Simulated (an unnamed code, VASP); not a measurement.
**Two plane-wave programs on AlGa3N4**

```
CELL_PARAMETERS angstrom
5.13892 0.00000 0.00002
0.00000 3.16341 0.00000
-0.00369 0.00000 5.47699
ATOMIC_POSITIONS crystal
Al 0.00058 0.50000 0.66730
Ga 0.49917 0.50000 0.33506
Ga 0.49925 0.00000 0.83146
Ga 0.99986 0.00000 0.16619
N 0.15108 0.50000 0.31939
N 0.14900 0.00000 0.80472
N 0.65190 0.00000 0.14498
N 0.66341 0.50000 0.64606
```

Change from the starting cell: all N atoms moved -0.200 Å, as atom 5 towards its neighbour atom 8 (N) at 3.080 Å.

Alike in both runs: task single point; functional r2SCAN; k mesh 6 × 8 × 4; occupations gaussian, width 0.05 eV; no spin polarisation.

```csv
,VASP,unnamed code
version,VASP 6.6.1,unnamed code
potentials or method,"VASP PAW PBE potentials, release 64 (Al, Ga_d, N)","scalar-relativistic, plane waves, PAW"
plane-wave cutoff (eV),520,500
valence electrons in the cell,62,62
```

```csv
,VASP,unnamed code,unnamed code less VASP
gap on the k mesh at the Fermi level (eV),2.64,2.63,-0.002
least direct gap on the mesh (eV),2.64,2.63,-0.002
pressure (GPa),5.2,4.5,-0.75
"traceless stress, the component that is largest in VASP (GPa)",17.27,16.75,-0.520
rms of the force components (eV/Å),1.748,1.723,-0.0257
```

VASP's potentials were made for PBE, not for r2SCAN. Atom by atom the forces differ by 0.038 eV/Å (rms over components). With one functional, cell and mesh, what is left measures potentials, basis and numerics.

Run times:

|  | VASP | unnamed code |
| --- | --- | --- |
| wall time | not given | 14 s |
| run on | 1 core | 2 threads |
| processor | Intel Xeon 6975P-C (Granite Rapids) | virtual AMD Turin (Zen 5) |
| launch command | `mpirun -np 1 vasp_std > vasp.out` | `dft run input.yaml --threads 2 --pin off --max-ram 5120MiB --backend cpu --events-out ev --progress --plain --runs-dir out` |

Each run was timed once on a host shared with other jobs, which can slow it. A time includes anything else that the run computed. The unnamed code was a development build. These times show the scale of the cost.
